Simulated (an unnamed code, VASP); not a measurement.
## Two plane-wave programs on LiCl

```
CELL_PARAMETERS angstrom
-0.00018 2.57589 2.58448
5.14608 2.57190 -2.58108
-5.14871 2.57485 -2.58337
ATOMIC_POSITIONS crystal
Li 0.99950 0.00095 0.00069
Li 0.50158 0.49872 0.99888
Li 0.50130 0.99926 0.49891
Li 0.99911 0.50153 0.50081
Cl 0.00016 0.24968 0.74982
Cl 0.49926 0.75044 0.75073
Cl 0.49945 0.24992 0.25031
Cl 0.99964 0.74950 0.24985
```

Change from the starting cell: cell x4, atoms moved at random (sigma 0.05 Å) and cell strained at random (1.5 %), then relaxed without symmetry.

Alike in both runs: functional PBE; k mesh 4 × 2 × 2; occupations gaussian, width 0.1 eV; no spin polarisation.

The unnamed code relaxed the structure, and its values are those at the end. VASP's run is a single point on that final structure, the one shown.

```csv
,VASP,unnamed code
version,VASP 6.6.1,unnamed code
potentials or method,"VASP PAW PBE potentials, release 64 (Li_sv, Cl)","scalar-relativistic, plane waves, PAW"
plane-wave cutoff (eV),520,420
valence electrons in the cell,40,40
```

```tsv
	VASP	unnamed code	unnamed code less VASP
gap on the k mesh at the Fermi level (eV)	6.25	6.24	-0.012
least direct gap on the mesh (eV)	6.25	6.24	-0.012
rms of the force components (eV/Å)	0.004	0.004	0.0000
```

The k mesh is coarse, so the values compare programs but aren't converged. Noted on VASP's run: the cutoff is under 1.25 times that of the potentials, so the pressure is a little rough.

Time and hardware:

|  | unnamed code | VASP |
| --- | --- | --- |
| wall time | 15 s | not given |
| run on | 1 thread | 1 core |
| processor | Arm Neoverse V1 | AMD EPYC 9R45 (Zen 5) |
| launch command | `dft run input.yaml --threads 1 --pin off --max-ram 2560MiB --backend cpu --events-out ev --progress --plain --runs-dir out` | `mpirun -np 1 vasp_std > vasp.out` |

Each run was timed once on a host shared with other jobs, which can slow it. The unnamed code's time covers its whole relaxation, of 4 steps. The unnamed code was a development build. These times show the scale of the cost.
